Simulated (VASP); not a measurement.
Set up this calculation in VASP 6.6.1, as the native input.

```
Task                   : single point
Functional             : r2SCAN
Potentials or basis    : VASP PAW PBE potentials, release 64 (Al, N)
Cutoff                 : 520 eV
k mesh                 : 8 × 8 × 2
Occupations            : gaussian, width 0.05 eV
Spin                   : no spin polarisation
Dipole correction      : no
Further INCAR settings : ALGO = Normal; EDIFF = 1e-07; NBANDS = 36
```

The system is AlN.

```
CELL_PARAMETERS angstrom
2.18399 -2.18399 0.00000
2.18399 0.00000 -2.18399
9.60957 7.86238 8.73597
ATOMIC_POSITIONS crystal
Al 0.64168 0.66667 0.06247
Al 0.64168 0.00000 0.89580
Al 0.24168 0.33333 0.22913
Al 0.44168 0.66667 0.56247
Al 0.84168 0.00000 0.39580
Al 0.04168 0.33333 0.72913
N 0.49168 0.66667 0.43747
N 0.89168 0.00000 0.27080
N 0.09168 0.33333 0.60413
N 0.29168 0.66667 0.93747
N 0.69168 0.00000 0.77080
N 0.29168 0.33333 0.10413
```

This cell differs from its parent crystal: the part above a cut slid along it.

The input as run:

POSCAR

```
AlN
1.0
    2.1839935596     -2.1839935596      0.0000000000
    2.1839935596      0.0000000000     -2.1839935596
    9.6095716622      7.8623768146      8.7359742384
Al N
6 6
Direct
    0.6416800000      0.6666666667      0.0624666667
   -0.3583200000      0.0000000000      0.8958000000
    0.2416800000      0.3333333333      0.2291333333
    0.4416800000      0.6666666667      0.5624666667
   -0.1583200000      0.0000000000      0.3958000000
    0.0416800000      0.3333333333      0.7291333333
    0.4916800000      0.6666666667      0.4374666667
    0.8916800000      1.0000000000      0.2708000000
    0.0916800000      0.3333333333      0.6041333333
    0.2916800000      0.6666666667      0.9374666667
   -0.3083200000      0.0000000000      0.7708000000
    0.2916800000      0.3333333333      0.1041333333
```

INCAR.step1

```
PREC     = Accurate       # precision mode
ENCUT    = 520            # plane-wave cutoff, eV
ISMEAR   = 0              # smearing method
SIGMA    = 0.05           # smearing width, eV
LREAL    = F              # projectors in reciprocal space
LASPH    = T              # aspherical terms in the spheres
NELM     = 100            # most SCF steps
NBANDS   = 36             # bands
GGA      = PE             # functional
ALGO     = Normal         # electronic algorithm
EDIFF    = 1E-4           # SCF threshold, eV
LWAVE    = T              # write WAVECAR
LCHARG   = F              # write CHGCAR
```

INCAR.step2

```
PREC     = Accurate       # precision mode
ENCUT    = 520            # plane-wave cutoff, eV
EDIFF    = 1E-7           # SCF threshold, eV
ISMEAR   = 0              # smearing method
SIGMA    = 0.05           # smearing width, eV
LREAL    = F              # projectors in reciprocal space
LASPH    = T              # aspherical terms in the spheres
NELM     = 100            # most SCF steps
ALGO     = Normal         # electronic algorithm
ISIF     = 2              # what is computed and relaxed
LWAVE    = F              # write WAVECAR
LCHARG   = F              # write CHGCAR
METAGGA  = R2SCAN         # meta-GGA
LMIXTAU  = T            
NBANDS   = 36             # bands
ISTART   = 1
```

KPOINTS

```
Automatic mesh
0
Gamma
  8 8 2
```

Potentials or basis: VASP PAW PBE potentials, release 64 (Al, N).

Run with:

```console
$ cat potpaw_PBE.64/Al/POTCAR potpaw_PBE.64/N/POTCAR > POTCAR
$ cp INCAR.step1 INCAR
$ mpirun -np 1 vasp_std > vasp.out
$ cp INCAR.step2 INCAR
$ mpirun -np 1 vasp_std > vasp.out
```

Results of the run:

The pressure is -1.3 GPa, the largest force is 1.195 eV/Å and the band gap on the k mesh is 3.58 eV (least direct gap 3.79 eV).

Caveat: the cell differs from its parent crystal (the part above a cut slid along it); the stress differs along the axes, from -6 to 4 GPa; the PAW data sets were made with another functional, which shifts forces and pressure a little.

It took 14 min on 1 thread of Intel(R) Xeon(R) Platinum 8488C (Sapphire Rapids), on a shared host, peak memory 0.39 GiB.
